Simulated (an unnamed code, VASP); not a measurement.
## Pt in VASP and in the unnamed code

INCAR

```
SYSTEM = Pt
PREC = Accurate
ENCUT = 520
EDIFF = 1E-6
ISMEAR = 0
SIGMA = 0.1
LREAL = Auto
LASPH = .True.
NELM = 60
ALGO = Normal
ISIF = 2
LWAVE = .False.
LCHARG = .False.
LDIPOL = .True.
IDIPOL = 3
DIPOL = 0.5 0.5 0.489
GGA = CA
NBANDS = 88
LUSENCCL = .False.
```

The input KPOINTS:

```
regular mesh
0
Gamma
  11 11 1
  0 0 0
```

Contents of POSCAR:

```
Pt
1.0
    5.5377774600      0.0000000000      0.0000000000
    0.0000000000      5.5377774600      0.0000000000
    0.0000000000      0.0000000000     23.8736998881
Pt
15
Direct
    0.2500000000      0.2500000000      0.3769838794
    0.2500000000      0.7500000000      0.3769838794
    0.7500000000      0.2500000000      0.3769838794
    0.7500000000      0.7500000000      0.3769838794
    0.0000000000      0.0000000000      0.4589946298
    0.0000000000      0.5000000000      0.4589946298
    0.5000000000      0.0000000000      0.4589946298
    0.5000000000      0.5000000000      0.4589946298
    0.2448931404      0.2448931404      0.5387571015
    0.2448931404      0.7551068596      0.5387571015
    0.7551068596      0.2448931404      0.5387571015
    0.7551068596      0.7551068596      0.5387571015
    0.0000000000      0.5000000000      0.6122596176
    0.5000000000      0.0000000000      0.6122596176
    0.5000000000      0.5000000000      0.6150939533
```

Input for the unnamed code:

```yaml
crystal:
  lattice:
    - [5.53777746, 0.0, 0.0]
    - [0.0, 5.53777746, 0.0]
    - [0.0, 0.0, 23.8736998881]
  atoms:
    - { symbol: Pt, position: [0.25, 0.25, 0.3769838794] }
    - { symbol: Pt, position: [0.25, 0.75, 0.3769838794] }
    - { symbol: Pt, position: [0.75, 0.25, 0.3769838794] }
    - { symbol: Pt, position: [0.75, 0.75, 0.3769838794] }
    - { symbol: Pt, position: [0.0, 0.0, 0.4589946298] }
    - { symbol: Pt, position: [0.0, 0.5, 0.4589946298] }
    - { symbol: Pt, position: [0.5, 0.0, 0.4589946298] }
    - { symbol: Pt, position: [0.5, 0.5, 0.4589946298] }
    - { symbol: Pt, position: [0.2448931404, 0.2448931404, 0.5387571015] }
    - { symbol: Pt, position: [0.2448931404, 0.7551068596, 0.5387571015] }
    - { symbol: Pt, position: [0.7551068596, 0.2448931404, 0.5387571015] }
    - { symbol: Pt, position: [0.7551068596, 0.7551068596, 0.5387571015] }
    - { symbol: Pt, position: [0.0, 0.5, 0.6122596176] }
    - { symbol: Pt, position: [0.5, 0.0, 0.6122596176] }
    - { symbol: Pt, position: [0.5, 0.5, 0.6150939533] }
basis:
  ecutwfc: 420.0
  fft_grid_basis: typed
kpoints:
  mp_grid: { grid: [11, 11, 1] }
hamiltonian:
  xc: lda
  pseudopotentials: { kind: paw }
scf:
  occupations: { method: gaussian, width: 0.1 }
output:
  forces: true
  eigenvalues: true
  band_densities:
    - { e_range: [-2.0, -1.0] }
    - { e_range: [-1.0, -0.5] }
    - { e_range: [-0.5, -0.25] }
    - { e_range: [-0.25, 0.0] }
    - { e_range: [0.0, 0.25] }
    - { e_range: [0.25, 0.5] }
    - { e_range: [0.5, 1.0] }
    - { e_range: [1.0, 1.5] }
  band_residual_tolerance: 1.0e-05
  write_potential: true
  elf: true
  write_density: true
  volumetric_format: npy
efield:
  axis: 3
  dipole_correction: true
  ramp_width: 0.04
checkpoint:
  read: start.run
  write: ck
  compress: false
  write_wavefunctions: false
  write_every: 100000
```

Change from the starting cell: Pt vacancy.

Alike in both runs: task single point; functional LDA; k mesh 11 × 11 × 1; occupations gaussian, width 0.1 eV; no spin polarisation.

|  | VASP | unnamed code |
| --- | --- | --- |
| version | VASP 6.6.1 | unnamed code |
| potentials or method | VASP PAW LDA potentials, release 64 (Pt) | scalar-relativistic, plane waves, PAW |
| plane-wave cutoff (eV) | 520 | 420 |
| valence electrons in the cell | 150 | 270 |

|  | VASP | unnamed code | unnamed code less VASP |
| --- | --- | --- | --- |
| gap on the k mesh at the Fermi level (eV) | none | none | - |
| rms of the force components (eV/Å) | 0.295 | 0.302 | +0.0075 |

LDA's correlation is that of Perdew and Zunger in VASP and of Perdew and Wang (1992) in the unnamed code. Atom by atom the forces differ by 0.016 eV/Å (rms over components). A gap of «none» marks a metal or a gap that the smearing closes. VASP's potentials hold 150 valence electrons a cell and the unnamed code's 270, so a difference there can come from the potentials and not from the codes. The unnamed code's warnings: published levels not confirmed, xc potential rough in thin density.

Neither program's run includes spin-orbit coupling.

Run times:

- unnamed code: 34 s of wall time on 4 threads of an AMD EPYC 9R45 (Zen 5), started by `dft run input.yaml --threads 4 --pin off --max-ram 8847MiB --backend cpu --events-out ev --progress --plain --runs-dir out`.

Each run was timed once on a shared host, so it is rough. A time includes anything else that the run computed. The unnamed code was a development build. These times show the scale of the cost.
